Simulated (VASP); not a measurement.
# ZnS (P3m1) in VASP: further runs, part 2 of 2

VASP 6.6.1. The steps go on from the part before.

### 3 Relaxation of cell and atoms, PBE

This run uses another cell than the first one, of 19.56 Å³/atom.

File INCAR:

```
PREC = Accurate
ENCUT = 600
EDIFF = 1E-6
ISMEAR = 0
SIGMA = 0.02
LREAL = Auto
LASPH = True
NELM = 80
ALGO = Normal
ISIF = 3
LWAVE = False
LCHARG = False
GGA = PE
IBRION = 2
NSW = 100
EDIFFG = -0.005
LUSENCCL = False
```

File KPOINTS:

```
Automatic mesh
0
Gamma
  12 12 1
```

File POSCAR:

```
ZnS
1.0
    3.8084693290      0.0000000000      0.0000000000
   -1.9042346645      3.2982311884      0.0000000000
    0.0000000000      0.0000000000     31.1363454900
Zn S
10 10
Direct
    0.0000000000      0.0000000000      0.5999836700
    0.6666666700      0.3333333300      0.2000780300
    0.6666666700      0.3333333300      0.8000149300
    0.3333333300      0.6666666700      0.6999305100
    0.0000000000      0.0000000000      0.3000227700
    0.0000000000      0.0000000000      0.0000136000
    0.3333333300      0.6666666700      0.9000480700
    0.6666666700      0.3333333300      0.5000402200
    0.3333333300      0.6666666700      0.1000893400
    0.3333333300      0.6666666700      0.4000062600
    0.0000000000      0.0000000000      0.0750664400
    0.0000000000      0.0000000000      0.6749316100
    0.3333333300      0.6666666700      0.9749092400
    0.3333333300      0.6666666700      0.4749772100
    0.6666666700      0.3333333300      0.5749715200
    0.3333333300      0.6666666700      0.7748568300
    0.6666666700      0.3333333300      0.2750108100
    0.3333333300      0.6666666700      0.1750283000
    0.0000000000      0.0000000000      0.3749820300
    0.6666666700      0.3333333300      0.8750375800
```

Potentials or basis: VASP PAW PBE potentials, release 64 (Zn, S).

Launch:

```console
cat potpaw_PBE.64/Zn/POTCAR potpaw_PBE.64/S/POTCAR > POTCAR
mpirun -np 1 vasp_std > vasp.out
```

Run time: 20 min. Hardware: 1 × NVIDIA H100 80GB with 1 thread of AMD EPYC 7R13 (Zen 3), shared host; peak memory 1.8 GiB.

The run converged. Its results:

| Item | Value |
| --- | --- |
| Free energy | -68.5184 eV |
| Relaxed volume | 20.19 Å³/atom |
| Relaxed cell | a = 3.850 Å, b = 3.850 Å, c = 31.469 Å, α = 90.00°, β = 90.00°, γ = 120.00° |
| Space group after relaxing (to 0.1 Å) | P3m1 (No. 156) |
| Energy gained by relaxing | 4.8 meV/atom |
| Ionic steps | 5 |
| Pressure after relaxing | 0.0 GPa |
| Largest force after relaxing | 0.003 eV/Å |
| Band gap on the k mesh | 2.02 eV |

Forces on the atoms (eV/Å):
```
Zn   0.000  0.000 -0.001
Zn   0.000  0.000 -0.003
Zn   0.000  0.000 -0.003
Zn   0.000  0.000 -0.001
Zn   0.000  0.000  0.001
Zn   0.000  0.000  0.003
Zn   0.000  0.000 -0.002
Zn   0.000  0.000 -0.003
Zn   0.000  0.000  0.000
Zn   0.000  0.000  0.001
S    0.000  0.000  0.003
S    0.000  0.000  0.000
S    0.000  0.000  0.002
S    0.000  0.000  0.001
S    0.000  0.000 -0.001
S    0.000  0.000  0.001
S    0.000  0.000  0.000
S    0.000  0.000  0.001
S    0.000  0.000  0.001
S    0.000  0.000 -0.001
```

Step by step:
```csv
step,energy change (eV),largest force (eV/Å),pressure (GPa),volume (Å³)
1,0.0000,0.0094,2.44,391.11
2,-0.0866,0.0060,-0.61,408.22
3,-0.0958,0.0050,-0.01,404.15
4,-0.0958,0.0051,0.02,403.89
5,-0.0958,0.0032,0.02,403.89
```

Final structure:
```
Zn S
1.0
     3.84968    0.00000    0.00000
    -1.92484    3.33392    0.00000
     0.00000    0.00000   31.46915
Zn S
10 10
Cartesian
  3.8497 0.0000 18.8811
  1.9248 1.1113 6.2959
  1.9248 1.1113 25.1752
  0.0000 2.2226 22.0261
  -1.9248 3.3339 9.4417
  0.0000 0.0000 0.0007
  0.0000 2.2226 28.3235
  1.9248 1.1113 15.7354
  0.0000 2.2226 3.1500
  0.0000 2.2226 12.5881
  0.0000 0.0000 2.3626
  0.0000 0.0000 21.2395
  0.0000 2.2226 30.6798
  0.0000 2.2226 14.9471
  1.9248 1.1113 18.0939
  0.0000 2.2226 24.3840
  1.9248 1.1113 8.6543
  0.0000 2.2226 5.5081
  0.0000 0.0000 11.8004
  1.9248 1.1113 27.5368
```

Levels at points of the mesh, in eV from the valence-band top:
```csv
k point,band 87,band 88,band 89,band 90,band 91,band 92,band 93,band 94
"(0.00, 0.00, 0.00)",-0.09,-0.02,0.00,0.00,2.02,2.64,2.66,3.19
"(0.50, 0.00, 0.00)",-0.98,-0.98,-0.91,-0.84,3.28,3.41,3.65,3.67
```

### 4 Relaxation of shape and atoms at fixed volume, PBE (19.56 Å³/atom)

This run uses another cell than the first one, of 19.56 Å³/atom.

File INCAR:

```
  PREC = Accurate
  ENCUT = 600
  EDIFF = 1E-7
  ISMEAR = 0
  SIGMA = 0.02
  LREAL = Auto
  LASPH = True
  NELM = 60
  ALGO = Normal
  ISIF = 4
  LWAVE = False
  LCHARG = False
  GGA = PE
  IBRION = 2
  NSW = 50
  EDIFFG = -0.01
  LUSENCCL = False
```

File KPOINTS:

```
regular mesh
0
Gamma
  12 12 1
```

File POSCAR:

```
ZnS
1.0
    3.8094110564      0.0000000000      0.0000000000
   -1.9047055282      3.2990467483      0.0000000000
    0.0000000000      0.0000000000     31.1313372795
Zn S
10 10
Direct
    0.0000000000      0.0000000000      0.5999058425
    0.6666666667      0.3333333333      0.2001072080
    0.6666666667      0.3333333333      0.7999338790
    0.3333333333      0.6666666667      0.6998481914
    0.0000000000      0.0000000000      0.3000572848
    0.0000000000      0.0000000000      0.0000852886
    0.3333333333      0.6666666667      0.9000222922
    0.6666666667      0.3333333333      0.4999563038
    0.3333333333      0.6666666667      0.1001806748
    0.3333333333      0.6666666667      0.4000067563
    0.0000000000      0.0000000000      0.0751691226
    0.0000000000      0.0000000000      0.6748624281
    0.3333333333      0.6666666667      0.9749607642
    0.3333333333      0.6666666667      0.4749645709
    0.6666666667      0.3333333333      0.5749143706
    0.3333333333      0.6666666667      0.7748056180
    0.6666666667      0.3333333333      0.2750663361
    0.3333333333      0.6666666667      0.1751194241
    0.0000000000      0.0000000000      0.3750148818
    0.6666666667      0.3333333333      0.8750177322
```

Launch:

```console
cat potpaw_PBE.64/Zn/POTCAR potpaw_PBE.64/S/POTCAR > POTCAR
mpirun -np 1 vasp_std > vasp.out
```

Run time: 9.8 min. Hardware: 1 × NVIDIA H100 80GB with 1 thread of AMD EPYC 7R13 (Zen 3), shared host; peak memory 1.8 GiB.

It converged, with:

| Item | Value |
| --- | --- |
| Free energy | -68.4246 eV |
| Pressure after relaxing | 2.4 GPa |
| Largest force after relaxing | 0.008 eV/Å |
| Band gap on the k mesh | 2.16 eV |

Forces on the atoms (eV/Å):
```
Zn   0.000  0.000  0.000
Zn   0.000  0.000  0.002
Zn   0.000  0.000  0.002
Zn   0.000  0.000  0.004
Zn   0.000  0.000  0.001
Zn   0.000  0.000  0.002
Zn   0.000  0.000  0.004
Zn   0.000  0.000  0.002
Zn   0.000  0.000  0.001
Zn   0.000  0.000 -0.001
S    0.000  0.000 -0.001
S    0.000  0.000 -0.003
S    0.000  0.000 -0.005
S    0.000  0.000  0.000
S    0.000  0.000  0.001
S    0.000  0.000 -0.008
S    0.000  0.000 -0.001
S    0.000  0.000  0.000
S    0.000  0.000 -0.001
S    0.000  0.000 -0.002
```

Final structure:
```cif
data_structure
_symmetry_space_group_name_H-M 'P 1'
_symmetry_Int_Tables_number 1
_cell_length_a 3.8094
_cell_length_b 3.8094
_cell_length_c 31.1313
_cell_angle_alpha 90.000
_cell_angle_beta 90.000
_cell_angle_gamma 120.000
_cell_volume 391.24
loop_
_atom_site_label
_atom_site_type_symbol
_atom_site_fract_x
_atom_site_fract_y
_atom_site_fract_z
_atom_site_occupancy
Zn1 Zn 0.00000 0.00000 0.59991 1
Zn2 Zn 0.66667 0.33333 0.20011 1
Zn3 Zn 0.66667 0.33333 0.79993 1
Zn4 Zn 0.33333 0.66667 0.69985 1
Zn5 Zn 0.00000 0.00000 0.30006 1
Zn6 Zn 0.00000 0.00000 0.00009 1
Zn7 Zn 0.33333 0.66667 0.90002 1
Zn8 Zn 0.66667 0.33333 0.49996 1
Zn9 Zn 0.33333 0.66667 0.10018 1
Zn10 Zn 0.33333 0.66667 0.40001 1
S1 S 0.00000 0.00000 0.07517 1
S2 S 0.00000 0.00000 0.67486 1
S3 S 0.33333 0.66667 0.97496 1
S4 S 0.33333 0.66667 0.47496 1
S5 S 0.66667 0.33333 0.57491 1
S6 S 0.33333 0.66667 0.77481 1
S7 S 0.66667 0.33333 0.27507 1
S8 S 0.33333 0.66667 0.17512 1
S9 S 0.00000 0.00000 0.37501 1
S10 S 0.66667 0.33333 0.87502 1
```

Levels at points of the mesh, in eV from the valence-band top:
| k point | band 87 | band 88 | band 89 | band 90 | band 91 | band 92 | band 93 | band 94 |
| --- | --- | --- | --- | --- | --- | --- | --- | --- |
| (0.00, 0.00, 0.00) | -0.10 | -0.02 | 0.00 | 0.00 | 2.16 | 2.78 | 2.80 | 3.25 |
| (0.50, 0.00, 0.00) | -1.04 | -1.03 | -0.96 | -0.88 | 3.33 | 3.37 | 3.63 | 3.67 |

Caveat: the relaxation stopped at its first step, so nothing moved.

### 5 The runs side by side

| task | cell | gap on the mesh (eV) | pressure (GPa) | largest force (eV/Å) |
| --- | --- | --- | --- | --- |
| relaxation of shape and atoms at fixed volume | relaxed from a = 3.770, b = 3.770, c = 30.807 Å, angles 90.0, 90.0, 120.0°, 20 atoms, atomic positions A | 2.31 | 5.1 | 0.01 |
| relaxation of cell and atoms | relaxed from a = 3.808, b = 3.808, c = 31.136 Å, angles 90.0, 90.0, 120.0°, 20 atoms, atomic positions B | 2.02 | 0.0 | - |
| relaxation of shape and atoms at fixed volume | relaxed from a = 3.809, b = 3.809, c = 31.131 Å, angles 90.0, 90.0, 120.0°, 20 atoms, atomic positions A | 2.16 | 2.4 | 0.01 |

Alike in all rows: level PBE; potentials or basis VASP PAW PBE potentials, release 64 (Zn, S); no spin polarisation; k mesh 12 × 12 × 1; cutoff (eV) 600; smearing gaussian 0.02 eV.

Caveats: the relaxation stopped at its first step, so nothing moved (at least some runs).

Absolute energies hang on the potentials; compare differences alone.
